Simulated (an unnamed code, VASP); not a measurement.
**Two plane-wave programs on FeCuSO**

Contents of INCAR:

```
ALGO = Normal
EDIFF = 1E-6
ENCUT = 1340
GGA = PE
GGA_COMPAT = False
ISIF = 2
ISMEAR = -1
IVDW = 12
LASPH = True
LCHARG = False
LREAL = False
LWAVE = False
NBANDS = 57
NELM = 120
PREC = Accurate
SIGMA = 0.1
```

KPOINTS

```
k-points
0
Gamma
  5 5 2
```

File POSCAR:

```
FeCuSO
1.0
    3.7863880000      0.0000000000      0.0000000000
    0.0000000000      3.7863880000      0.0000000000
    0.0000000000      0.0000000000      8.5646720000
Cu S Fe O
2 2 2 2
Direct
    0.7500000000      0.2500000000      0.5000000000
    0.2500000000      0.7500000000      0.5000000000
    0.2500000000      0.2500000000      0.3442000000
    0.7500000000      0.7500000000      0.6558000000
    0.2500000000      0.7500000000      0.0000000000
    0.7500000000      0.2500000000      0.0000000000
    0.2500000000      0.2500000000      0.9256000000
    0.7500000000      0.7500000000      0.0744000000
```

Input for the unnamed code:

```yaml
crystal:
  lattice:
    - [3.786388, 0.0, 0.0]
    - [0.0, 3.786388, 0.0]
    - [0.0, 0.0, 8.564672]
  atoms:
    - { symbol: Cu, position: [0.75, 0.25, 0.5] }
    - { symbol: Cu, position: [0.25, 0.75, 0.5] }
    - { symbol: S, position: [0.25, 0.25, 0.3442] }
    - { symbol: S, position: [0.75, 0.75, 0.6558] }
    - { symbol: Fe, position: [0.25, 0.75, 0.0] }
    - { symbol: Fe, position: [0.75, 0.25, 0.0] }
    - { symbol: O, position: [0.25, 0.25, 0.9256] }
    - { symbol: O, position: [0.75, 0.75, 0.0744] }
  symmetry: { tolerance: 0.0003 }
kpoints:
  mp_grid: { grid: [5, 5, 2], shift: [0, 0, 0] }
magnetization:
  spin_polarized: false
scf:
  occupations: { method: fermi_dirac }
hamiltonian:
  pseudopotentials: { kind: paw }
  xc: pbe
  dispersion: d3bj
basis:
  ecutwfc: 420
output:
  forces: true
  stress: true
  eigenvalues: true
  write_density: true
  write_potential: true
  elf: true
  volumetric_format: npy
```

Alike in both runs: task single point; functional PBE; dispersion D3(BJ); k mesh 5 × 5 × 2; no spin polarisation.

|  | VASP | unnamed code |
| --- | --- | --- |
| version | VASP 6.6.1 | unnamed code |
| potentials or method | VASP PAW PBE potentials, release 64 (Cu_sv_GW, S, Fe_sv, O_h) | PAW plane waves |
| plane-wave cutoff (eV) | 1340 | 420 |
| occupations | fermi-dirac, width 0.1 eV | fermi-dirac |
| valence electrons in the cell | 94 | 94 |

VASP gave:

```
gap on the k mesh at the Fermi level (eV)                     : none
pressure (GPa)                                                : -11.0
traceless stress, the component that is largest in VASP (GPa) : 5.21
rms of the force components (eV/Å)                            : 0.240
```

Which values does the unnamed code return?

gap on the k mesh at the Fermi level (eV): none; pressure (GPa): -10.9; traceless stress, the component that is largest in VASP (GPa): 5.11; rms of the force components (eV/Å): 0.238.

Atom by atom the forces differ by 0.007 eV/Å (rms over components). A gap of «none» marks a metal or a gap that the smearing closes.

The k mesh is coarse, so the values compare programs but aren't converged.

Time and hardware:

- unnamed code: 6.6 s of wall time on 1 thread of an Arm Neoverse V2, started by `dft run input.yaml --threads 1 --pin off --max-ram 2560MiB --backend cpu --events-out ev --progress --plain --runs-dir out`.

Each run was timed once on a shared host, so it is rough. A time includes anything else that the run computed. The unnamed code was a development build.
